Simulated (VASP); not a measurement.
Write the native input for VASP 6.6.1 that does the following.

* Task: single point
* Functional: LDA
* Potentials or basis: VASP PAW LDA potentials, release 64 (Ga_d, N)
* Cutoff: 520 eV
* k mesh: 10 × 10 × 3
* Occupations: fermi-dirac, width 0.05 eV
* Spin: no spin polarisation
* Dipole correction: no
* Further INCAR settings: ALGO = Normal; EDIFF = 1e-07; NBANDS = 46

The structure of GaN lies in POSCAR:

```
GaN
1.0
    3.1899831921      0.0000000000      0.0000000000
   -1.5949915960      2.7626064820      0.0000000000
    0.0000000000      0.0000000000     10.2873289123
Ga N
4 4
Direct
    0.0000000000      0.0000000000      0.7858680000
    0.6666666667      0.3333333333      0.0373490000
    0.3333333333      0.6666666667      0.5373490000
    0.0000000000      0.0000000000      0.2858680000
    0.0000000000      0.0000000000      0.0930380000
    0.6666666667      0.3333333333      0.3437450000
    0.0000000000      0.0000000000      0.5930380000
    0.3333333333      0.6666666667      0.8437450000
```

One way to write it, as run:

INCAR

```
SYSTEM = GaN
ALGO     = Normal         ! electronic algorithm
EDIFF    = 1E-7           ! SCF threshold, eV
ENCUT    = 520            ! plane-wave cutoff, eV
ISIF     = 2              ! what is computed and relaxed
ISMEAR   = -1             ! smearing method
LASPH    = .True.         ! aspherical terms in the spheres
LCHARG   = .True.         ! write CHGCAR
LELF     = .True.         ! ELF
LREAL    = .False.        ! projectors in reciprocal space
LVHAR    = .True.       
LWAVE    = .False.        ! write WAVECAR
NBANDS   = 46             ! bands
NELM     = 80             ! most SCF steps
PREC     = Accurate       ! precision mode
SIGMA    = 0.05           ! smearing width, eV
```

KPOINTS

```
k-points
0
Gamma
  10 10 3
  0 0 0
```

Potentials or basis: VASP PAW LDA potentials, release 64 (Ga_d, N).

The run is started by

```bash
$ cat potpaw_LDA.64/Ga_d/POTCAR potpaw_LDA.64/N/POTCAR > POTCAR
$ mpirun -np 1 vasp_std > vasp.out
```

Results of the run:

- Pressure: -7.0 GPa
- Largest force: 0.249 eV/Å
- Band gap on the k mesh: 0.99 eV

Caveat: the stress differs along the axes, from -10 to -1 GPa.

Run time: 84 s on 1 thread of AMD EPYC 9R45 96-Core Processor (Zen 5), on a shared host, peak memory 0.19 GiB.
